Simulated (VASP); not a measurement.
Here is a VASP 6.6.1 calculation.

Contents of INCAR:

```
SYSTEM = SrB2Ir2
ALGO = Normal
EDIFF = 1E-6
ENCUT = 420
GGA = PE
GGA_COMPAT = .FALSE.
ISIF = 2
ISMEAR = -1
LASPH = .TRUE.
LCHARG = .FALSE.
LREAL = .FALSE.
LWAVE = .FALSE.
NBANDS = 45
NELM = 120
PREC = Accurate
SIGMA = 0.1
```

File KPOINTS:

```
k-points
0
G
  3 3 3
  0 0 0
```

File POSCAR:

```
SrB2Ir2
1.0
    5.8515230000      0.6959720000     -0.5377820000
   -0.0917250000      4.8115060000     -1.4977710000
   -0.4073800000      3.6512040000      4.5703880000
Sr B Ir
2 4 4
Direct
    0.9371554412      0.8498688055      0.2714527034
    0.4055693732      0.0397496582      0.0513242626
    0.2547859913      0.4773741680      0.6347315600
    0.7413699225      0.4185952243      0.2497827728
    0.7936110011      0.6322704000      0.9385561971
    0.4353298994      0.4726068199      0.3731922483
    0.1687809996      0.0852955328      0.5839466056
    0.5456252626      0.7598468898      0.5851166424
    0.1720059798      0.6074168631      0.9547808813
    0.7154084032      0.1862611480      0.6622070834
```

Potentials or basis: VASP PAW PBE potentials, release 64 (Sr_sv, B, Ir).

The run is started by

```bash
$ cat potpaw_PBE.64/Sr_sv/POTCAR potpaw_PBE.64/B/POTCAR potpaw_PBE.64/Ir/POTCAR > POTCAR
$ mpirun -np 1 vasp_std > vasp.out
```

(1) What does it give for the largest force?

(2) Estimate the pressure.

(3) What does it give for the band gap on the k mesh?

Answers

(1) 3.253 eV/Å.

(2) -6.7 GPa.

(3) 0.03 eV (least direct gap 0.07 eV).

Caveat: the k points lie up to 0.45 Å⁻¹ apart; the smearing spreads over this small gap; spin-orbit coupling is left out, which moves the levels of the heavy elements.

Cost: the PBE single point behind this (10 atoms in its input) took 95 s (wall time) on one MPI rank of Intel Xeon 8481C. The host was shared with other jobs, which can slow a run.
